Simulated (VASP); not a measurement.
A run of VASP 6.6.1:

INCAR

```
PREC = Accurate ; ENCUT = 520
EDIFF = 1E-6 ; ISMEAR = -1
SIGMA = 0.06122561905347299 ; LREAL = F
LASPH = T ; NELM = 60
ALGO = Normal ; ISIF = 2
LWAVE = F ; LCHARG = F
GGA = PE ; NBANDS = 25
```

KPOINTS

```
Automatic mesh
0
Gamma
  18 18 18
```

POSCAR

```
Rh2O
1.0
    0.0000000000      2.6335462936      2.6335462936
    2.6335462936      0.0000000000      2.6335462936
    2.6335462936      2.6335462936      0.0000000000
Rh O
2 1
Direct
    0.2500000000      0.2500000000      0.2500000000
    0.7500000000      0.7500000000      0.7500000000
    0.0000000000      0.0000000000      0.0000000000
```

Potentials or basis: VASP PAW PBE potentials, release 64 (Rh_pv, O).

The run is started by

```console
$ cat potpaw_PBE.64/Rh_pv/POTCAR potpaw_PBE.64/O/POTCAR > POTCAR
$ mpirun -np 1 vasp_std > vasp.out
```

Hardware: 1 thread of AMD EPYC 9755 128-Core Processor, on a shared host.

Task: How long does it take, and how much memory?

Result: Run time: 3.1 min on 1 thread of AMD EPYC 9755 128-Core Processor, with other jobs on the host, peak memory 0.23 GiB. Counts: scf iterations 13, k points 195.
